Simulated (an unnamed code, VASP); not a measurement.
## C3O: VASP beside the unnamed code

The input INCAR:

```
SYSTEM = C3O
PREC = Accurate
ENCUT = 520
EDIFF = 1E-6
ISMEAR = 0
SIGMA = 0.1
LREAL = .FALSE.
LASPH = .TRUE.
NELM = 150
ALGO = Normal
ISIF = 2
LWAVE = .FALSE.
LCHARG = .FALSE.
ISPIN = 2
MAGMOM = 1 1 1 1
LORBIT = 11
GGA = PE
IVDW = 12
NBANDS = 21
```

File KPOINTS:

```
regular mesh
0
G
  6 6 6
  0 0 0
```

Contents of POSCAR:

```
C3O
1.0
    0.0000000000      3.0995488200      3.0995488200
    3.0995488200      0.0000000000      3.0995488200
    3.0995488200      3.0995488200      0.0000000000
C O
3 1
Direct
    0.7500000000      0.7500000000      0.7500000000
    0.5000000000      0.5000000000      0.5000000000
    0.2500000000      0.2500000000      0.2500000000
    0.0000000000      0.0000000000      0.0000000000
```

Input for the unnamed code:

```yaml
crystal:
  lattice:
    - [0.0, 3.09954882, 3.09954882]
    - [3.09954882, 0.0, 3.09954882]
    - [3.09954882, 3.09954882, 0.0]
  atoms:
    - { symbol: C, position: [0.75, 0.75, 0.75], spin: 1.0 }
    - { symbol: C, position: [0.5, 0.5, 0.5], spin: 1.0 }
    - { symbol: C, position: [0.25, 0.25, 0.25], spin: 1.0 }
    - { symbol: O, position: [0.0, 0.0, 0.0], spin: 1.0 }
basis:
  ecutwfc: 420
kpoints:
  mp_grid: { grid: [6, 6, 6] }
hamiltonian:
  xc: pbe
  dispersion: d3bj
scf:
  occupations: { method: gaussian, width: 0.1 }
  lower_state_search: "off"
output:
  forces: true
  stress: true
  eigenvalues: true
  populations: true
magnetization:
  spin_polarized: true
```

Change from the starting cell: species swapped into the DyMg3 type (Fm-3m, No. 225).

Alike in both runs: task single point; functional PBE; dispersion D3(BJ); k mesh 6 × 6 × 6; occupations gaussian, width 0.1 eV; collinear spin.

|  | VASP | unnamed code |
| --- | --- | --- |
| version | VASP 6.6.1 | unnamed code |
| potentials or method | VASP PAW PBE potentials, release 64 (C, O) | scalar-relativistic, plane waves, PAW |
| plane-wave cutoff (eV) | 520 | 420 |
| valence electrons in the cell | 18 | 18 |

|  | VASP | unnamed code | unnamed code less VASP |
| --- | --- | --- | --- |
| gap on the k mesh at the Fermi level (eV) | none | none | - |
| pressure (GPa) | -27.4 | -25.4 | +1.97 |
| net moment per atom (μB) | 0.00 | 0.37 | +0.369 |
| size of the moment on the site where the two differ most (μB) | 0.00 | 1.23 | +1.230 |

The net moments are unlike, so the other rows may belong to different states. Site moments also hang on the region over which each program counts them. A gap of «none» marks a metal or a gap that the smearing closes. The unnamed code's warnings: seeded moment not kept.

How long it took:

- unnamed code: 3.1 s of wall time on 1 thread of an Arm Neoverse V2, started by `dft run input.yaml --threads 1 --pin off --max-ram 2560MiB --backend cpu --events-out ev --progress --plain --runs-dir out`.

Each time is that of a single run on a host shared with other jobs, which can slow it. A time includes anything else that the run computed. The unnamed code was a development build.
